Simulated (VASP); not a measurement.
Input of a VASP 6.6.1 run:

File INCAR:

```
  PREC = Accurate
  ENCUT = 520
  EDIFF = 1E-8
  ISMEAR = 0
  SIGMA = 0.05
  LREAL = False
  LASPH = True
  NELM = 80
  ALGO = Normal
  ISIF = 2
  LWAVE = False
  LCHARG = False
  GGA = PE
  LEFG = True
  NBANDS = 36
```

The input KPOINTS:

```
Automatic mesh
0
Gamma
  8 8 8
```

POSCAR

```
CoSi
1.0
    4.4307937177      0.0000000000      0.0000000000
    0.0000000000      4.4307937177      0.0000000000
    0.0000000000      0.0000000000      4.4307937177
Co Si
4 4
Direct
    0.1450289809      0.1450289809      0.1450289809
    0.3549710191      0.8549710191      0.6450289809
    0.6450289809      0.3549710191      0.8549710191
    0.8549710191      0.6450289809      0.3549710191
    0.8431659221      0.8431659221      0.8431659221
    0.6568340779      0.1568340779      0.3431659221
    0.3431659221      0.6568340779      0.1568340779
    0.1568340779      0.3431659221      0.6568340779
```

Potentials or basis: VASP PAW PBE potentials, release 64 (Co, Si).

Launch:

```bash
$ cat potpaw_PBE.64/Co/POTCAR potpaw_PBE.64/Si/POTCAR > POTCAR
$ mpirun -np 1 vasp_std > vasp.out
```

Q: What does it give for the pressure?

A: -0.1 GPa.

Q: Predict the band gap on the k mesh.

A: Zero (bands 26 and 27 overlap by 0.21 eV).

Q: Estimate the largest force.

A: 0.004 eV/Å.

Forces in eV/Å, atoms in the order of the input:
```
Co   0.001  0.001  0.001
Co  -0.001 -0.001  0.001
Co   0.001 -0.001 -0.001
Co  -0.001  0.001 -0.001
Si   0.002  0.002  0.002
Si  -0.002 -0.002  0.002
Si   0.002 -0.002 -0.002
Si  -0.002  0.002 -0.002
```

Caveat: without QUAD_EFG the Cq values of the log hold for a quadrupole moment of 1 mb, not for the nuclei; the run has no spin polarisation. Spin polarisation is off, so any magnetic state and its effect on volume and gap are missing.

Timing: the VASP run behind this (8 atoms in its input) took 3.9 min on one MPI rank of Intel Xeon 8259CL. The host was shared with other jobs.
